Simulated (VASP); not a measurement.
# Na (Fm-3m) in VASP: notebook

Na is run at these levels: r2SCAN; tasks: single point.

Everything below comes from runs of VASP 6.6.1. Logs are shortened: lines on timing, memory, paths and dates and some standing lists are left out, and cuts for length are marked.

### Step 1. The cell of the first run

It takes space group Fm-3m (No. 225, cubic). The conventional cell has a = 5.323 Å, b = 5.323 Å, c = 5.323 Å, α = 90.00°, β = 90.00°, γ = 90.00°. Na (site symmetry m-3m) has 12 Na at 3.76 Å within 4.9 Å.

This isn't the form of Na at room conditions, which is bcc.

### Step 2. Single point, r2SCAN, non-collinear spin, zero start, spin-orbit coupling

POSCAR reads:

```
Na
1.0
    0.0000000000      2.6615832179      2.6615832179
    2.6615832179      0.0000000000      2.6615832179
    2.6615832179      2.6615832179      0.0000000000
Na
1
Direct
    0.0000000000      0.0000000000      0.0000000000
```

INCAR.step1 reads:

```
SYSTEM = Na
ALGO = Normal
EDIFF = 1E-4
ENCUT = 520
GGA = PE
GGA_COMPAT = .FALSE.
ISMEAR = -1
LASPH = .TRUE.
LCHARG = .FALSE.
LNONCOLLINEAR = .TRUE.
LREAL = .FALSE.
LSORBIT = .TRUE.
LWAVE = .TRUE.
MAGMOM = 0 0 0
NBANDS = 18
NELM = 150
PREC = Accurate
SIGMA = 0.1
```

INCAR.step2 reads:

```
SYSTEM = Na
ALGO = Normal
EDIFF = 1E-6
ENCUT = 520
GGA_COMPAT = .FALSE.
ISIF = 2
ISMEAR = -1
ISTART = 1
LASPH = .TRUE.
LCHARG = .TRUE.
LMIXTAU = .TRUE.
LNONCOLLINEAR = .TRUE.
LORBIT = 11
LORBMOM = .TRUE.
LREAL = .FALSE.
LSORBIT = .TRUE.
LVHAR = .TRUE.
LWAVE = .FALSE.
MAGMOM = 0 0 0
METAGGA = R2SCAN
NBANDS = 18
NELM = 150
PREC = Accurate
SIGMA = 0.1
```

KPOINTS reads:

```
k-points
0
G
  10 10 10
  0 0 0
```

Potentials or basis: VASP PAW PBE potentials, release 64 (Na_pv).

Command:

```bash
> cat potpaw_PBE.64/Na_pv/POTCAR > POTCAR
> cp INCAR.step1 INCAR
> mpirun -np 1 vasp_ncl > vasp.out
> cp INCAR.step2 INCAR
> mpirun -np 1 vasp_ncl > vasp.out
```

OUTCAR:

```text
SYSTEM = Na
   EDIFF = 1E-6
   ENCUT = 520
   ISIF = 2
   ISMEAR = -1
   ISTART = 1
   LASPH = .TRUE.
   LNONCOLLINEAR = .TRUE.
   LORBIT = 11
   LREAL = .FALSE.
   LSORBIT = .TRUE.
   METAGGA = R2SCAN
   NELM = 150
   PREC = Accurate

 ion  position               nearest neighbor table
   1  0.000  0.000  0.000-

  LATTYP: Found a face centered cubic cell.
 ALAT       =     5.3231664358

  Lattice vectors:

 A1 = (   0.0000000000,   2.6615832179,   2.6615832179)
 A2 = (   2.6615832179,   0.0000000000,   2.6615832179)
 A3 = (   2.6615832179,   2.6615832179,   0.0000000000)

Analysis of symmetry for initial positions (statically):
=====================================================================
 Subroutine PRICEL returns:
 Original cell was already a primitive cell.

 Routine SETGRP: Setting up the symmetry group for a
 face centered cubic supercell.

 Subroutine GETGRP returns: Found 48 space group operations
 (whereof 48 operations were pure point group operations)
 out of a pool of 48 trial point group operations.

The static configuration has the point symmetry O_h .

Analysis of symmetry for dynamics (positions and initial velocities):
=====================================================================
 Subroutine PRICEL returns:
 Original cell was already a primitive cell.

 Routine SETGRP: Setting up the symmetry group for a
 face centered cubic supercell.

 Subroutine GETGRP returns: Found 48 space group operations
 (whereof 48 operations were pure point group operations)
 out of a pool of 48 trial point group operations.

The dynamic configuration has the point symmetry O_h .

Analysis of structural, dynamic, and magnetic symmetry:
=====================================================================
 Subroutine PRICEL returns:
 Original cell was already a primitive cell.

 Routine SETGRP: Setting up the symmetry group for a
 face centered cubic supercell.

 Subroutine GETGRP returns: Found 48 space group operations
 (whereof 48 operations were pure point group operations)
 out of a pool of 48 trial point group operations.

The overall configuration has the point symmetry O_h .

 Subroutine INISYM returns: Found 48 space group operations
 (whereof 48 operations are pure point group operations),
 and found     1 'primitive' translations

----------------------------------------------------------------------------------------

                                     Primitive cell

  volume of cell :      37.7094

  direct lattice vectors                    reciprocal lattice vectors
     0.000000000  2.661583218  2.661583218    -0.187858113  0.187858113  0.187858113
     2.661583218  0.000000000  2.661583218     0.187858113 -0.187858113  0.187858113
     2.661583218  2.661583218  0.000000000     0.187858113  0.187858113 -0.187858113

  length of vectors
     3.764047084  3.764047084  3.764047084     0.325379796  0.325379796  0.325379796

  position of ions in fractional coordinates (direct lattice)
     0.000000000  0.000000000  0.000000000

  ion indices of the primitive-cell ions
   primitive index   ion index
                 1           1

----------------------------------------------------------------------------------------

 KPOINTS: k-points

Automatic generation of k-mesh.
 Grid dimensions read from file:
 generate k-points for:   10   10   10

 Generating k-lattice:

  Cartesian coordinates                     Fractional coordinates (reciprocal lattice)
    -0.018785811  0.018785811  0.018785811     0.100000000  0.000000000  0.000000000
     0.018785811 -0.018785811  0.018785811     0.000000000  0.100000000  0.000000000
     0.018785811  0.018785811 -0.018785811     0.000000000  0.000000000  0.100000000

  Length of vectors
     0.032537980  0.032537980  0.032537980

  Shift w.r.t. Gamma in fractional coordinates (k-lattice)
     0.000000000  0.000000000  0.000000000

 Subroutine IBZKPT returns following result:
 ===========================================

 Found     47 irreducible k-points:

[... 40 lines left out ...]
   LNONCOLLINEAR =      T non collinear calculations
   LSORBIT =      T    spin-orbit coupling
   LASPH  =      T    aspherical Exc in radial PAW
   ENCUT  =  520.0 eV  38.22 Ry    6.18 a.u.   7.00  7.00  7.00*2*pi/ulx,y,z
   NELM   =    150;   NELMIN=  2; NELMDL=  0     # of ELM steps
   EDIFF  = 0.1E-05   stopping-criterion for ELM
   LREAL  =      F    real-space projection
   EDIFFG = 0.1E-04   stopping-criterion for IOM
   NSW    =      0    number of steps for IOM
   IBRION =     -1    ionic relax: 0-MD 1-quasi-New 2-CG
   NFREE  =      0    steps in history (QN), initial steepest desc. (CG)
   ISIF   =      2    stress and relaxation
   ISYM   =      2    0-nonsym 1-usesym 2-fastsym
   POTIM  = 0.5000    time-step for ionic-motion
   TEBEG  =    0.0;   TEEND  =   0.0 temperature during run
   PSTRESS=    0.0 pullay stress
   NELECT =       7.0000    total number of electrons
   NUPDOWN=      -1.0000    fix difference up-down
   EMIN   =  10.00;   EMAX   =-10.00  energy-range for DOS
   EFERMI =   0.00;   METHOD = LEGACY
   ISMEAR =    -1;   SIGMA  =   0.10  broadening in eV -4-tet -1-fermi 0-gaus
   EFERMI_NEDOS =   21; number of points for ismear=-14 and -15
   IALGO  =     38    algorithm
   IMIX   =      4    mixing-type and parameters
     AMIX     =   0.40;   BMIX     =  1.00
     AMIX_MAG =   1.60;   BMIX_MAG =  1.00
  volume/ion in A,a.u.               =      37.71       254.48
  Fermi-wavevector in a.u.,A,eV,Ry     =   0.933879  1.764776 11.866059  0.872131
  Thomas-Fermi vector in A             =   2.060627
   LORBIT       =     11    0 simple, 1 ext, 2 COOP (PROOUT), +10 PAW based schemes
   METAGGA = R2SCAN    functional components
   LHFCALC =     F    Hartree Fock is set to
   AEXX    =    0.0000 exact exchange contribution
   IVDW    =     0    specifies the selected vdW correction
   LEPSILON=     F    determine dielectric tensor
   LRPA    =     F    only Hartree local field effects (RPA)
  energy-cutoff  :      520.00
  volume of cell :       37.71
 maximum number of plane-waves:      2062
   NGX = 13   NGY = 13   NGZ = 13

 number of electron       6.9999993 magnetization      -0.0000000      0.0000000     -0.0000000

 number of electron       6.9999993 magnetization       0.0000000     -0.0000000      0.0000000

 Free energy of the ion-electron system (eV)
  ---------------------------------------------------
  ext. energy  EPLUGINS =         0.00000000
  ---------------------------------------------------
  free energy    TOTEN  =        -3.56316988 eV

  energy without entropy =       -3.54788694  energy(sigma->0) =       -3.55552841

 E-fermi :   0.2443     XC(G=0):  -6.8701

 val. band max:        0.1984360274   @ k =   0.5000   0.3000   0.1000
 cond. band min:       0.4758158714   @ k =   0.4000   0.4000   0.0000
 fundamental gap:      0.2773798440
 Fermi energy:         0.2443435980

 k-point     1 :       0.0000    0.0000    0.0000
  band No.  band energies     occupation
      1     -25.8437      1.00000
      2     -25.8437      1.00000
      3     -25.6631      1.00000
      4     -25.6631      1.00000
      5     -25.6631      1.00000
      6     -25.6631      1.00000
[... 481 lines left out ...]
      5     -25.6731      1.00000
      6     -25.6731      1.00000
[... 10 lines left out ...]
     17      11.8260      0.00000
     18      11.8260      0.00000

 [... further k-points ...]

------------------------ aborting loop because EDIFF is reached ----------------------------------------

  FORCE on cell =-STRESS in cart. coord.  units (eV):
  Direction    XX          YY          ZZ          XY          YZ          ZX
  --------------------------------------------------------------------------------------
  -------------------------------------------------------------------------------------
  Total        0.0024185      0.0024185      0.0024185     -0.0000000      0.0000000      0.0000000
  in kB        0.1027573      0.1027573      0.1027573     -0.0000000      0.0000000      0.0000000
  external PRESSURE =       0.1027573 kB  Pullay stress =       0.0000000 kB

 VOLUME and BASIS-vectors are now :
 -----------------------------------------------------------------------------
  energy-cutoff  :      520.00
  volume of cell :       37.71
      direct lattice vectors                 reciprocal lattice vectors
     0.000000000  2.661583218  2.661583218    -0.187858113  0.187858113  0.187858113
     2.661583218  0.000000000  2.661583218     0.187858113 -0.187858113  0.187858113
     2.661583218  2.661583218  0.000000000     0.187858113  0.187858113 -0.187858113

 POSITION                                       TOTAL-FORCE (eV/Angst)
 -----------------------------------------------------------------------------------
      0.00000      0.00000      0.00000         0.000000      0.000000      0.000000
 -----------------------------------------------------------------------------------
    total drift:                               -0.000000     -0.000000     -0.000000

  FREE ENERGIE OF THE ION-ELECTRON SYSTEM (eV)
  ---------------------------------------------------
  free  energy   TOTEN  =        -3.5631698761 eV

  energy  without entropy=       -3.5478869352  energy(sigma->0) =       -3.55552841

 orbital moment (x)

 # of ion     p       tot
 --------------------------------
  1        -0.000  -0.000
 --------------------------------
           -0.000  -0.000

 orbital moment (y)

 # of ion     p       tot
 --------------------------------
  1         0.000   0.000
 --------------------------------
            0.000   0.000

 orbital moment (z)

 # of ion     p       tot
 --------------------------------
  1         0.000   0.000
 --------------------------------
            0.000   0.000

 Spin-Orbit-Coupling matrix elements

 Ion:    1  E_soc:     -0.0006866
 l=   1
     0.0000000    -0.0001144    -0.0001144
    -0.0001144     0.0000000    -0.0001144
    -0.0001144    -0.0001144     0.0000000
 l=   2
     0.0000000     0.0000000     0.0000000     0.0000000     0.0000000
     0.0000000     0.0000000     0.0000000     0.0000000     0.0000000
     0.0000000     0.0000000     0.0000000     0.0000000     0.0000000
     0.0000000     0.0000000     0.0000000     0.0000000     0.0000000
     0.0000000     0.0000000     0.0000000     0.0000000     0.0000000
 l=   3
     0.0000000     0.0000000     0.0000000     0.0000000     0.0000000     0.0000000     0.0000000
     0.0000000     0.0000000     0.0000000     0.0000000     0.0000000     0.0000000     0.0000000
     0.0000000     0.0000000     0.0000000     0.0000000     0.0000000     0.0000000     0.0000000
     0.0000000     0.0000000     0.0000000     0.0000000     0.0000000     0.0000000     0.0000000
     0.0000000     0.0000000     0.0000000     0.0000000     0.0000000     0.0000000     0.0000000
     0.0000000     0.0000000     0.0000000     0.0000000     0.0000000     0.0000000     0.0000000
     0.0000000     0.0000000     0.0000000     0.0000000     0.0000000     0.0000000     0.0000000

 total charge

# of ion       s       p       d       tot
------------------------------------------
    1        0.085   5.969   0.000   6.054

 magnetization (x)

# of ion       s       p       d       tot
------------------------------------------
    1       -0.000   0.000   0.000  -0.000

 magnetization (y)

# of ion       s       p       d       tot
------------------------------------------
    1       -0.000   0.000   0.000  -0.000

 magnetization (z)

# of ion       s       p       d       tot
------------------------------------------
    1       -0.000   0.000   0.000  -0.000
```

It took 7.3 min on 1 thread of AMD EPYC 7R13 (Zen 3), shared host; peak memory 0.26 GiB.

What came out:

* Free energy: -3.5632 eV
* Pressure: 0.0 GPa
* Net moment: 0.00 μB per cell
* Valence electrons inside the program's atomic spheres: Na 6.05

Moments on the atoms (μB; x, y, z):
```
Na  0.00 0.00 0.00
```

Caveat: the PAW data sets were made with another functional, which shifts forces and pressure a little.

### Step 3. Single point, r2SCAN (37.71 Å³/atom)

POSCAR is that of step 2.

INCAR.step1 reads:

```
PREC = Accurate ; ENCUT = 520
ISMEAR = -1 ; SIGMA = 0.1
LREAL = F ; LASPH = T
NELM = 60 ; NBANDS = 10
GGA = PE ; ALGO = Normal
EDIFF = 1E-4 ; LWAVE = T
LCHARG = F
```

INCAR.step2 reads:

```
PREC = Accurate ; ENCUT = 520
EDIFF = 1E-6 ; ISMEAR = -1
SIGMA = 0.1 ; LREAL = F
LASPH = T ; NELM = 60
ALGO = Normal ; ISIF = 2
LWAVE = F ; LCHARG = F
METAGGA = R2SCAN ; LMIXTAU = T
NBANDS = 10 ; ISTART = 1
```

KPOINTS reads:

```
Automatic mesh
0
Gamma
  12 12 12
```

Potentials or basis: VASP PAW PBE potentials, release 64 (Na_pv).

Command:

```bash
> cat potpaw_PBE.64/Na_pv/POTCAR > POTCAR
> cp INCAR.step1 INCAR
> mpirun -np 1 vasp_std > vasp.out
> cp INCAR.step2 INCAR
> mpirun -np 1 vasp_std > vasp.out
```

It took 36 s on 1 thread of Intel Xeon 6975P-C (Granite Rapids), shared host; peak memory 0.16 GiB.

Results (log left out):

```
Free energy            : -3.5625 eV
Pressure               : 0.0 GPa
Band gap on the k mesh : zero (an odd number of electrons rules out a gap without spin polarisation)
```

Levels at points of the mesh, in eV from the Fermi level:
```csv
k point,band 2,band 3,band 4,band 5,band 6,band 7
"(0.00, 0.00, 0.00)",-26.00,-26.00,-3.43,11.69,11.69,11.69
"(0.50, 0.00, 0.00)",-26.00,-26.00,0.52,1.18,10.69,10.69
"(0.50, 0.50, 0.00)",-26.01,-26.01,1.86,2.53,6.55,7.71
```

Caveat: the PAW data sets were made with another functional, which shifts forces and pressure a little.

### Step 4. Single point, r2SCAN (36.20 Å³/atom)

This run uses another cell than the first one, of 36.20 Å³/atom.

POSCAR reads:

```
Na
1.0
    0.0000000000      2.6256114675      2.6256114675
    2.6256114675      0.0000000000      2.6256114675
    2.6256114675      2.6256114675      0.0000000000
Na
1
Direct
    0.0000000000      0.0000000000      0.0000000000
```

INCAR.step1 reads:

```
SYSTEM = Na
PREC     = Accurate       ! precision mode
ENCUT    = 520            ! plane-wave cutoff, eV
ISMEAR   = -1             ! smearing method
SIGMA    = 0.1            ! smearing width, eV
LREAL    = .FALSE.        ! projectors in reciprocal space
LASPH    = .TRUE.         ! aspherical terms in the spheres
NELM     = 60             ! most SCF steps
NBANDS   = 10             ! bands
GGA      = PE             ! functional
ALGO     = Normal         ! electronic algorithm
EDIFF    = 1E-4           ! SCF threshold, eV
LWAVE    = .TRUE.         ! write WAVECAR
LCHARG   = .FALSE.        ! write CHGCAR
```

INCAR.step2 reads:

```
SYSTEM = Na
PREC     = Accurate       ! precision mode
ENCUT    = 520            ! plane-wave cutoff, eV
EDIFF    = 1E-7           ! SCF threshold, eV
ISMEAR   = -1             ! smearing method
SIGMA    = 0.1            ! smearing width, eV
LREAL    = .FALSE.        ! projectors in reciprocal space
LASPH    = .TRUE.         ! aspherical terms in the spheres
NELM     = 60             ! most SCF steps
ALGO     = Normal         ! electronic algorithm
ISIF     = 2              ! what is computed and relaxed
LWAVE    = .FALSE.        ! write WAVECAR
LCHARG   = .FALSE.        ! write CHGCAR
METAGGA  = R2SCAN         ! meta-GGA
LMIXTAU  = .TRUE.       
NBANDS   = 10             ! bands
ISTART   = 1
```

KPOINTS reads:

```
regular mesh
0
G
  12 12 12
  0 0 0
```

Command:

```bash
> cat potpaw_PBE.64/Na_pv/POTCAR > POTCAR
> cp INCAR.step1 INCAR
> mpirun -np 1 vasp_std > vasp.out
> cp INCAR.step2 INCAR
> mpirun -np 1 vasp_std > vasp.out
```

Run time: 49 s. Hardware: 1 thread of Intel Xeon 8481C, shared host; peak memory 0.17 GiB.

The run converged. Its results:

| Property | Result |
| --- | --- |
| Free energy | -3.5615 eV |
| Pressure | 0.3 GPa |
| Band gap on the k mesh | zero (an odd number of electrons rules out a gap without spin polarisation) |

Levels at points of the mesh, in eV from the Fermi level:
```csv
k point,band 2,band 3,band 4,band 5,band 6,band 7
"(0.00, 0.00, 0.00)",-25.96,-25.96,-3.51,11.94,11.94,11.94
"(0.50, 0.00, 0.00)",-25.97,-25.97,0.53,1.22,10.91,10.91
"(0.50, 0.50, 0.00)",-25.98,-25.97,1.90,2.58,6.67,7.92
```

Caveat: the PAW data sets were made with another functional, which shifts forces and pressure a little.

### Step 5. Single point, r2SCAN (34.69 Å³/atom)

This run uses another cell than the first one, of 34.69 Å³/atom.

POSCAR reads:

```
Na
1.0
    0.0000000000      2.5886260978      2.5886260978
    2.5886260978      0.0000000000      2.5886260978
    2.5886260978      2.5886260978      0.0000000000
Na
1
Direct
    0.0000000000      0.0000000000      0.0000000000
```

INCAR.step1 reads:

```
PREC = Accurate ; ENCUT = 520
ISMEAR = -1 ; SIGMA = 0.1
LREAL = False ; LASPH = True
NELM = 100 ; NBANDS = 10
GGA = PE ; ALGO = Normal
EDIFF = 1E-4 ; LWAVE = True
LCHARG = False
```

INCAR.step2 reads:

```
PREC = Accurate ; ENCUT = 520
EDIFF = 1E-6 ; ISMEAR = -1
SIGMA = 0.1 ; LREAL = False
LASPH = True ; NELM = 100
ALGO = Normal ; ISIF = 2
LWAVE = False ; LCHARG = False
METAGGA = R2SCAN ; LMIXTAU = True
NBANDS = 10 ; ISTART = 1
```

KPOINTS reads:

```
regular mesh
0
Gamma
  12 12 12
```

Command:

```bash
> cat potpaw_PBE.64/Na_pv/POTCAR > POTCAR
> cp INCAR.step1 INCAR
> mpirun -np 1 vasp_std > vasp.out
> cp INCAR.step2 INCAR
> mpirun -np 1 vasp_std > vasp.out
```

Run time: 81 s. Hardware: 1 thread of Intel Xeon 8481C, shared host; peak memory 0.16 GiB.

Results (log left out):

| Item | Value |
| --- | --- |
| Free energy | -3.5565 eV |
| Pressure | 0.8 GPa |
| Band gap on the k mesh | zero (an odd number of electrons rules out a gap without spin polarisation) |

Levels at points of the mesh, in eV from the Fermi level:
| k point | band 1 | band 2 | band 3 | band 4 | band 5 | band 6 | band 7 | band 8 | band 9 |
| --- | --- | --- | --- | --- | --- | --- | --- | --- | --- |
| (0.00, 0.00, 0.00) | -25.93 | -25.92 | -25.92 | -3.61 | 12.20 | 12.20 | 12.20 | 13.54 | 14.51 |
| (0.50, 0.00, 0.00) | -25.97 | -25.93 | -25.93 | 0.53 | 1.27 | 11.14 | 11.14 | 12.48 | 12.89 |
| (0.50, 0.50, 0.00) | -25.97 | -25.94 | -25.94 | 1.96 | 2.64 | 6.79 | 8.15 | 8.15 | 10.80 |

Caveat: the PAW data sets were made with another functional, which shifts forces and pressure a little.

### Step 6. Overview

| spin | cell | k mesh | gap on the mesh (eV) | pressure (GPa) |
| --- | --- | --- | --- | --- |
| non-collinear, zero start, SOC | a = 3.764 Å, angles 60.0°, 1 atom | 10 × 10 × 10 | - | 0.0 |
| off | a = 3.764 Å, angles 60.0°, 1 atom | 12 × 12 × 12 | none | 0.0 |
| off | a = 3.713 Å, angles 60.0°, 1 atom | 12 × 12 × 12 | none | 0.3 |
| off | a = 3.661 Å, angles 60.0°, 1 atom | 12 × 12 × 12 | none | 0.8 |

Alike in all rows: task single point; level r2SCAN; potentials or basis VASP PAW PBE potentials, release 64 (Na_pv); cutoff (eV) 520; smearing fermi-dirac 0.1 eV.

Caveats: the PAW data sets were made with another functional, which shifts forces and pressure a little.

Absolute energies hang on the potentials; compare differences alone.

The gap in the log of VASP goes by the Fermi energy; the results here count the filled bands.